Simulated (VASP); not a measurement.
# Fe2O (antifluorite type) (Fm-3m) in VASP: notebook

Fe2O (antifluorite type) is run at these levels: PBE; tasks: single point.

Everything below comes from runs of VASP 6.6.1. Logs are shortened: lines on timing, memory, paths and dates and some standing lists are left out, and cuts for length are marked.

## Step 1: The cell of the first run

Symmetry: Fm-3m, No. 225, cubic system. Conventional cell: a = 4.931 Å, b = 4.931 Å, c = 4.931 Å, α = 90.00°, β = 90.00°, γ = 90.00°. Fe (site symmetry -43m) has 4 O at 2.14 Å and 6 Fe at 2.47 Å within 2.8 Å. O (site symmetry m-3m) has 8 Fe at 2.14 Å within 2.8 Å.

## Step 2: Single point, PBE

File INCAR:

```
SYSTEM = Fe2O
ALGO     = Normal         ! electronic algorithm
EDIFF    = 1E-7           ! SCF threshold, eV
ENCUT    = 520            ! plane-wave cutoff, eV
GGA      = PE             ! functional
ISIF     = 2              ! what is computed and relaxed
ISMEAR   = -1             ! smearing method
LASPH    = .TRUE.         ! aspherical terms in the spheres
LCHARG   = .TRUE.         ! write CHGCAR
LELF     = .TRUE.         ! ELF
LREAL    = .FALSE.        ! projectors in reciprocal space
LVHAR    = .TRUE.       
LWAVE    = .FALSE.        ! write WAVECAR
NBANDS   = 18             ! bands
NELM     = 80             ! most SCF steps
PREC     = Accurate       ! precision mode
SIGMA    = 0.06122561905347299 ! smearing width, eV
```

File KPOINTS:

```
k-points
0
G
  13 13 13
  0 0 0
```

File POSCAR:

```
Fe2O
1.0
    0.0000000000      2.4657133161      2.4657133161
    2.4657133161      0.0000000000      2.4657133161
    2.4657133161      2.4657133161      0.0000000000
Fe O
2 1
Direct
    0.2500000000      0.2500000000      0.2500000000
    0.7500000000      0.7500000000      0.7500000000
    0.0000000000      0.0000000000      0.0000000000
```

Potentials or basis: VASP PAW PBE potentials, release 64 (Fe, O).

On the command line:

```
> cat potpaw_PBE.64/Fe/POTCAR potpaw_PBE.64/O/POTCAR > POTCAR
> mpirun -np 1 vasp_std > vasp.out
```

OUTCAR:

```text
SYSTEM = Fe2O
   EDIFF = 1E-7
   ENCUT = 520
   GGA = PE
   ISIF = 2
   ISMEAR = -1
   LASPH = .TRUE.
   LREAL = .FALSE.
   NELM = 80
   PREC = Accurate

 ion  position               nearest neighbor table
   1  0.250  0.250  0.250-   3 2.14   3 2.14   3 2.14   3 2.14   2 2.47   2 2.47   2 2.47   2 2.47
                             2 2.47   2 2.47
   2  0.750  0.750  0.750-   3 2.14   3 2.14   3 2.14   3 2.14   1 2.47   1 2.47   1 2.47   1 2.47
                             1 2.47   1 2.47
   3  0.000  0.000  0.000-   2 2.14   2 2.14   2 2.14   1 2.14   1 2.14   1 2.14   2 2.14   1 2.14

  LATTYP: Found a face centered cubic cell.
 ALAT       =     4.9314266322

  Lattice vectors:

 A1 = (   0.0000000000,   2.4657133161,   2.4657133161)
 A2 = (   2.4657133161,   0.0000000000,   2.4657133161)
 A3 = (   2.4657133161,   2.4657133161,   0.0000000000)

Analysis of symmetry for initial positions (statically):
=====================================================================
 Subroutine PRICEL returns:
 Original cell was already a primitive cell.

 Routine SETGRP: Setting up the symmetry group for a
 face centered cubic supercell.

 Subroutine GETGRP returns: Found 48 space group operations
 (whereof 48 operations were pure point group operations)
 out of a pool of 48 trial point group operations.

The static configuration has the point symmetry O_h .

Analysis of symmetry for dynamics (positions and initial velocities):
=====================================================================
 Subroutine PRICEL returns:
 Original cell was already a primitive cell.

 Routine SETGRP: Setting up the symmetry group for a
 face centered cubic supercell.

 Subroutine GETGRP returns: Found 48 space group operations
 (whereof 48 operations were pure point group operations)
 out of a pool of 48 trial point group operations.

The dynamic configuration has the point symmetry O_h .

 Subroutine INISYM returns: Found 48 space group operations
 (whereof 48 operations are pure point group operations),
 and found     1 'primitive' translations

----------------------------------------------------------------------------------------

                                     Primitive cell

  volume of cell :      29.9818

  direct lattice vectors                    reciprocal lattice vectors
     0.000000000  2.465713316  2.465713316    -0.202781076  0.202781076  0.202781076
     2.465713316  0.000000000  2.465713316     0.202781076 -0.202781076  0.202781076
     2.465713316  2.465713316  0.000000000     0.202781076  0.202781076 -0.202781076

  length of vectors
     3.487045213  3.487045213  3.487045213     0.351227127  0.351227127  0.351227127

  position of ions in fractional coordinates (direct lattice)
     0.250000000  0.250000000  0.250000000
     0.750000000  0.750000000  0.750000000
     0.000000000  0.000000000  0.000000000

  ion indices of the primitive-cell ions
   primitive index   ion index
                 1           1
                 2           2
                 3           3

----------------------------------------------------------------------------------------

 KPOINTS: k-points

Automatic generation of k-mesh.
 Grid dimensions read from file:
 generate k-points for:   13   13   13

 Generating k-lattice:

  Cartesian coordinates                     Fractional coordinates (reciprocal lattice)
    -0.015598544  0.015598544  0.015598544     0.076923077  0.000000000  0.000000000
     0.015598544 -0.015598544  0.015598544     0.000000000  0.076923077  0.000000000
     0.015598544  0.015598544 -0.015598544     0.000000000  0.000000000  0.076923077

  Length of vectors
     0.027017471  0.027017471  0.027017471

  Shift w.r.t. Gamma in fractional coordinates (k-lattice)
     0.000000000  0.000000000  0.000000000

 Subroutine IBZKPT returns following result:
 ===========================================

 Found     84 irreducible k-points:

 Following reciprocal coordinates:
            Coordinates               Weight
  0.000000  0.000000  0.000000      1.000000
  0.076923  0.000000  0.000000      8.000000
  0.153846  0.000000  0.000000      8.000000
  0.230769  0.000000  0.000000      8.000000
  0.307692  0.000000  0.000000      8.000000
  0.384615  0.000000  0.000000      8.000000
[... 16 lines left out ...]
  0.384615  0.153846  0.000000     24.000000
  0.461538  0.153846  0.000000     24.000000
 [... further k-points ...]
   k-points           NKPTS =     84   k-points in BZ     NKDIM =     84   number of bands    NBANDS=     18
   number of dos      NEDOS =    301   number of ions     NIONS =      3
   total plane-waves  NPLWV =  21952
   dimension x,y,z NGX =    28 NGY =   28 NGZ =   28
   dimension x,y,z NGXF=    56 NGYF=   56 NGZF=   56
   ions per type =               2   1
   NGX,Y,Z   is equivalent  to a cutoff of  13.35, 13.35, 13.35 a.u.
   NGXF,Y,Z  is equivalent  to a cutoff of  26.70, 26.70, 26.70 a.u.
 SYSTEM =  Fe2O
   PREC   = accura    normal or accurate (medium, high low for compatibility)
   ISTART =      0    job   : 0-new  1-cont  2-samecut
   ICHARG =      2    charge: 1-file 2-atom 10-const
   ISPIN  =      1    spin polarized calculation?
   LNONCOLLINEAR =      F non collinear calculations
   LSORBIT =      F    spin-orbit coupling
   LASPH  =      T    aspherical Exc in radial PAW
   ENCUT  =  520.0 eV  38.22 Ry    6.18 a.u.   6.48  6.48  6.48*2*pi/ulx,y,z
   NELM   =     80;   NELMIN=  2; NELMDL= -5     # of ELM steps
   EDIFF  = 0.1E-06   stopping-criterion for ELM
   LREAL  =      F    real-space projection
   EDIFFG = 0.1E-05   stopping-criterion for IOM
   NSW    =      0    number of steps for IOM
   IBRION =     -1    ionic relax: 0-MD 1-quasi-New 2-CG
   NFREE  =      0    steps in history (QN), initial steepest desc. (CG)
   ISIF   =      2    stress and relaxation
   ISYM   =      2    0-nonsym 1-usesym 2-fastsym
   POTIM  = 0.5000    time-step for ionic-motion
   TEBEG  =    0.0;   TEEND  =   0.0 temperature during run
   PSTRESS=    0.0 pullay stress
   NELECT =      22.0000    total number of electrons
   NUPDOWN=      -1.0000    fix difference up-down
   EMIN   =  10.00;   EMAX   =-10.00  energy-range for DOS
   EFERMI =   0.00;   METHOD = LEGACY
   ISMEAR =    -1;   SIGMA  =   0.06  broadening in eV -4-tet -1-fermi 0-gaus
[... 21 lines left out ...]

 number of electron      21.9999998 magnetization

 Free energy of the ion-electron system (eV)
  ---------------------------------------------------
  ext. energy  EPLUGINS =         0.00000000
  ---------------------------------------------------
  free energy    TOTEN  =       -19.80850261 eV

  energy without entropy =      -19.73284389  energy(sigma->0) =      -19.77067325

 E-fermi :   6.4809     XC(G=0): -12.8166

 val. band max:        6.4747754917   @ k =   0.0769   0.0769   0.0000
 cond. band min:       6.4884995019   @ k =   0.3846   0.2308   0.0000
 fundamental gap:      0.0137240103
 Fermi energy:         6.4808865859

 k-point     1 :       0.0000    0.0000    0.0000
  band No.  band energies     occupation
      1     -14.8147      2.00000
      2      -0.9738      2.00000
      3      -0.9738      2.00000
      4      -0.9738      2.00000
      5       3.2055      2.00000
      6       3.2613      2.00000
[... 10 lines left out ...]
     17      15.5893      0.00000
     18      15.5893      0.00000

 k-point     2 :       0.0769    0.0000    0.0000
  band No.  band energies     occupation
      1     -14.7933      2.00000
      2      -1.0803      2.00000
      3      -0.9515      2.00000
      4      -0.9515      2.00000
      5       3.3040      2.00000
      6       3.3040      2.00000
[... 10 lines left out ...]
     17      15.7340      0.00000
     18      15.7340      0.00000

 k-point     3 :       0.1538    0.0000    0.0000
  band No.  band energies     occupation
      1     -14.7349      2.00000
      2      -1.3177      2.00000
      3      -0.8892      2.00000
      4      -0.8892      2.00000
      5       3.4326      2.00000
      6       3.4326      2.00000
[... 10 lines left out ...]
     17      16.1036      0.00000
     18      16.1036      0.00000

 k-point     4 :       0.2308    0.0000    0.0000
  band No.  band energies     occupation
      1     -14.6524      2.00000
      2      -1.5556      2.00000
      3      -0.7997      2.00000
      4      -0.7997      2.00000
      5       3.6472      2.00000
      6       3.6472      2.00000
[... 10 lines left out ...]
     17      16.5328      0.00000
     18      16.5328      0.00000

 k-point     5 :       0.3077    0.0000    0.0000
  band No.  band energies     occupation
      1     -14.5647      2.00000
      2      -1.7261      2.00000
      3      -0.7024      2.00000
      4      -0.7024      2.00000
      5       3.9432      2.00000
      6       3.9432      2.00000
[... 10 lines left out ...]
     17      16.8383      0.00000
     18      16.8383      0.00000

 k-point     6 :       0.3846    0.0000    0.0000
  band No.  band energies     occupation
      1     -14.4917      2.00000
      2      -1.8197      2.00000
      3      -0.6196      2.00000
      4      -0.6196      2.00000
      5       4.3024      2.00000
      6       4.3024      2.00000
[... 10 lines left out ...]
     17      16.9597      0.00000
     18      16.9597      0.00000

 k-point     7 :       0.4615    0.0000    0.0000
  band No.  band energies     occupation
      1     -14.4504      2.00000
      2      -1.8563      2.00000
      3      -0.5719      2.00000
      4      -0.5719      2.00000
      5       4.6507      2.00000
      6       4.6515      2.00000
[... 10 lines left out ...]
     17      16.9795      0.00000
     18      16.9795      0.00000

 k-point     8 :       0.0769    0.0769    0.0000
  band No.  band energies     occupation
      1     -14.7864      2.00000
      2      -1.1316      2.00000
      3      -0.9342      2.00000
      4      -0.9342      2.00000
      5       3.2920      2.00000
      6       3.3390      2.00000
[... 10 lines left out ...]
     17      15.4806      0.00000
     18      15.6464      0.00000
[... 229 lines left out ...]
     17      15.2960      0.00000
     18      16.2723      0.00000

 k-point    20 :       0.1538    0.1538    0.0000
  band No.  band energies     occupation
      1     -14.7091      2.00000
      2      -1.4656      2.00000
      3      -0.8247      2.00000
      4      -0.8247      2.00000
      5       3.3783      2.00000
      6       3.5244      2.00000
[... 10 lines left out ...]
     17      15.2855      0.00000
     18      15.7645      0.00000

 k-point    21 :       0.2308    0.1538    0.0000
  band No.  band energies     occupation
      1     -14.6481      2.00000
      2      -1.6331      2.00000
      3      -0.7629      2.00000
      4      -0.7442      2.00000
      5       3.4745      2.00000
      6       3.6461      2.00000
[... 10 lines left out ...]
     17      15.3421      0.00000
     18      16.3763      0.00000

 k-point    22 :       0.3077    0.1538    0.0000
  band No.  band energies     occupation
      1     -14.5711      2.00000
      2      -1.7467      2.00000
      3      -0.7223      2.00000
      4      -0.6526      2.00000
      5       3.6537      2.00000
      6       3.7975      2.00000
[... 10 lines left out ...]
     17      15.5978      0.00000
     18      16.6657      0.00000

 k-point    23 :       0.3846    0.1538    0.0000
  band No.  band energies     occupation
      1     -14.4959      2.00000
      2      -1.7795      2.00000
      3      -0.7107      2.00000
      4      -0.5712      2.00000
      5       3.9111      2.00000
      6       3.9216      2.00000
[... 10 lines left out ...]
     17      15.9390      0.00000
     18      16.4140      0.00000

 k-point    24 :       0.4615    0.1538    0.0000
  band No.  band energies     occupation
      1     -14.4401      2.00000
      2      -1.7478      2.00000
      3      -0.7283      2.00000
      4      -0.5201      2.00000
      5       3.9523      2.00000
      6       4.2328      2.00000
[... 10 lines left out ...]
     17      16.0289      0.00000
     18      16.3035      0.00000

 [... further k-points ...]
[... 5 lines left out ...]
  --------------------------------------------------------------------------------------
  -------------------------------------------------------------------------------------
  Total       -0.6417918     -0.6417918     -0.6417918      0.0000000     -0.0000000     -0.0000000
  in kB      -34.2962792    -34.2962792    -34.2962792      0.0000000     -0.0000000     -0.0000000
  external PRESSURE =     -34.2962792 kB  Pullay stress =       0.0000000 kB

 VOLUME and BASIS-vectors are now :
 -----------------------------------------------------------------------------
  energy-cutoff  :      520.00
  volume of cell :       29.98
      direct lattice vectors                 reciprocal lattice vectors
     0.000000000  2.465713316  2.465713316    -0.202781076  0.202781076  0.202781076
     2.465713316  0.000000000  2.465713316     0.202781076 -0.202781076  0.202781076
     2.465713316  2.465713316  0.000000000     0.202781076  0.202781076 -0.202781076

 POSITION                                       TOTAL-FORCE (eV/Angst)
 -----------------------------------------------------------------------------------
      1.23286      1.23286      1.23286         0.000000      0.000000      0.000000
      3.69857      3.69857      3.69857        -0.000000     -0.000000     -0.000000
      0.00000      0.00000      0.00000        -0.000000      0.000000     -0.000000
 -----------------------------------------------------------------------------------
    total drift:                                0.000000      0.000000      0.000000

  FREE ENERGIE OF THE ION-ELECTRON SYSTEM (eV)
  ---------------------------------------------------
  free  energy   TOTEN  =       -19.8085026143 eV

  energy  without entropy=      -19.7328438863  energy(sigma->0) =      -19.77067325
```

Wall time 46 s (1 thread of Intel Xeon 6975P-C, shared host); peak memory 0.19 GiB.

What came out:

* Free energy: -19.8085 eV
* Pressure: -3.4 GPa
* Band gap on the k mesh: zero (band 11 reaches 7.18 eV, above the bottom of band 12 at 6.16 eV)

Levels at points of the mesh, in eV from the Fermi level:
```
           k point  band 7  band 8  band 9  band 10  band 11  band 12  band 13  band 14  band 15  band 16
(0.00, 0.00, 0.00)   -3.22    0.40    0.40     0.40     0.40     0.40     0.40     1.32     1.32     9.11
```

Caveat: the run has no spin polarisation. With open d or f shells a metallic result of PBE can be an artefact of self-interaction; +U or a hybrid may open a gap.

## Step 3: Single point, PBE

This run uses another cell than the first one, of 10.19 Å³/atom, 1.020 times its volume.

File INCAR:

```
  ALGO = Normal
  EDIFF = 1E-6
  ENCUT = 520
  GGA = PE
  ISIF = 2
  ISMEAR = -1
  LASPH = T
  LCHARG = F
  LREAL = F
  LWAVE = F
  NBANDS = 18
  NELM = 60
  PREC = Accurate
  SIGMA = 0.06122561905347299
```

File KPOINTS:

```
k-points
0
Gamma
  13 13 13
```

File POSCAR:

```
Fe2O
1.0
    0.0000000000      2.4817248902      2.4817248902
    2.4817248902      0.0000000000      2.4817248902
    2.4817248902      2.4817248902      0.0000000000
Fe O
2 1
Direct
    0.2500000000      0.2500000000      0.2500000000
    0.7500000000      0.7500000000      0.7500000000
    0.0000000000      0.0000000000      0.0000000000
```

Potentials or basis: VASP PAW PBE potentials, release 64 (Fe, O).

On the command line:

```
> cat potpaw_PBE.64/Fe/POTCAR potpaw_PBE.64/O/POTCAR > POTCAR
> mpirun -np 1 vasp_std > vasp.out
```

It took 44 s on 1 thread of Intel Xeon 6975P-C, shared host; peak memory 0.19 GiB.

It converged, with:

```
Free energy            : -19.7898 eV
Pressure               : -6.9 GPa
Band gap on the k mesh : zero (band 11 reaches 6.93 eV, above the bottom of band 12 at 5.94 eV)
```

Levels at points of the mesh, in eV from the Fermi level:
```csv
k point,band 8,band 9,band 10,band 11,band 12,band 13,band 14,band 15
"(0.00, 0.00, 0.00)",0.39,0.39,0.39,0.39,0.39,0.39,1.28,1.28
```

Caveat: the run has no spin polarisation.

## Step 4: Single point, PBE

This run uses another cell than the first one, of 10.39 Å³/atom, 1.039 times its volume.

File INCAR:

```
PREC = Accurate ; ENCUT = 520
EDIFF = 1E-6 ; ISMEAR = -1
SIGMA = 0.06122561905347299 ; LREAL = F
LASPH = T ; NELM = 100
ALGO = Normal ; ISIF = 2
LWAVE = F ; LCHARG = T
GGA = PE ; LELF = T
LVHAR = T ; NBANDS = 18
```

File KPOINTS:

```
regular mesh
0
Gamma
  13 13 13
```

File POSCAR:

```
Fe2O
1.0
    0.0000000000      2.4975324813      2.4975324813
    2.4975324813      0.0000000000      2.4975324813
    2.4975324813      2.4975324813      0.0000000000
Fe O
2 1
Direct
    0.2500000000      0.2500000000      0.2500000000
    0.7500000000      0.7500000000      0.7500000000
    0.0000000000      0.0000000000      0.0000000000
```

On the command line:

```
> cat potpaw_PBE.64/Fe/POTCAR potpaw_PBE.64/O/POTCAR > POTCAR
> mpirun -np 1 vasp_std > vasp.out
```

It took 41 s on 1 thread of Intel Xeon 6975P-C, shared host; peak memory 0.19 GiB.

It converged, with:

| Quantity | Value |
| --- | --- |
| Free energy | -19.7589 eV |
| Pressure | -10.1 GPa |
| Band gap on the k mesh | zero (band 11 reaches 6.70 eV, above the bottom of band 12 at 5.74 eV) |

Levels at points of the mesh, in eV from the Fermi level:
| k point | band 8 | band 9 | band 10 | band 11 | band 12 | band 13 | band 14 | band 15 |
| --- | --- | --- | --- | --- | --- | --- | --- | --- |
| (0.00, 0.00, 0.00) | 0.38 | 0.38 | 0.38 | 0.38 | 0.38 | 0.38 | 1.24 | 1.24 |

Caveat: the run has no spin polarisation. Spin polarisation is off, so any magnetic state and its effect on volume and gap are missing.

## Step 5: Single point, PBE

This run uses another cell than the first one, of 9.21 Å³/atom, 0.922 times its volume.

File INCAR:

```
ALGO = Normal
EDIFF = 1E-6
ENCUT = 520
GGA = PE
ISIF = 2
ISMEAR = -1
LASPH = True
LCHARG = False
LREAL = False
LWAVE = False
NBANDS = 18
NELM = 60
PREC = Accurate
SIGMA = 0.06122561905347299
```

File KPOINTS:

```
k-points
0
Gamma
  19 19 19
```

File POSCAR:

```
Fe2O
1.0
    0.0000000000      2.3994874044      2.3994874044
    2.3994874044      0.0000000000      2.3994874044
    2.3994874044      2.3994874044      0.0000000000
Fe O
2 1
Direct
    0.2500000000      0.2500000000      0.2500000000
    0.7500000000      0.7500000000      0.7500000000
    0.0000000000      0.0000000000      0.0000000000
```

On the command line:

```
> cat potpaw_PBE.64/Fe/POTCAR potpaw_PBE.64/O/POTCAR > POTCAR
> mpirun -np 1 vasp_std > vasp.out
```

Run time: 2 min. Hardware: 1 thread of Intel Xeon 6975P-C, shared host; peak memory 0.24 GiB.

It converged, with:

```yaml
Free_energy: -19.7312 eV
Pressure: 15.1 GPa
Band_gap_on_the_k_mesh: zero (band 11 reaches 8.25 eV, above the bottom of band 12 at 7.10 eV)
```

Levels at points of the mesh, in eV from the Fermi level:
| k point | band 9 | band 10 | band 11 | band 12 | band 13 | band 14 |
| --- | --- | --- | --- | --- | --- | --- |
| (0.00, 0.00, 0.00) | 0.43 | 0.43 | 0.44 | 0.44 | 0.44 | 1.48 |

Caveat: the run has no spin polarisation. Spin polarisation is off, so any magnetic state and its effect on volume and gap are missing.

## Step 6: The runs side by side

```tsv
cell	k mesh	gap on the mesh (eV)	pressure (GPa)
a = 3.487 Å, angles 60.0°, 3 atoms	13 × 13 × 13	none	-3.4
a = 3.510 Å, angles 60.0°, 3 atoms	13 × 13 × 13	none	-6.9
a = 3.532 Å, angles 60.0°, 3 atoms	13 × 13 × 13	none	-10.1
a = 3.393 Å, angles 60.0°, 3 atoms	19 × 19 × 19	none	15.1
```

Alike in all rows: task single point; level PBE; potentials or basis VASP PAW PBE potentials, release 64 (Fe, O); no spin polarisation; cutoff (eV) 520; smearing fermi-dirac 0.0612256 eV.

Caveats: the run has no spin polarisation.

Total energies depend on the potentials used, so only differences within one code and one set of settings carry meaning.
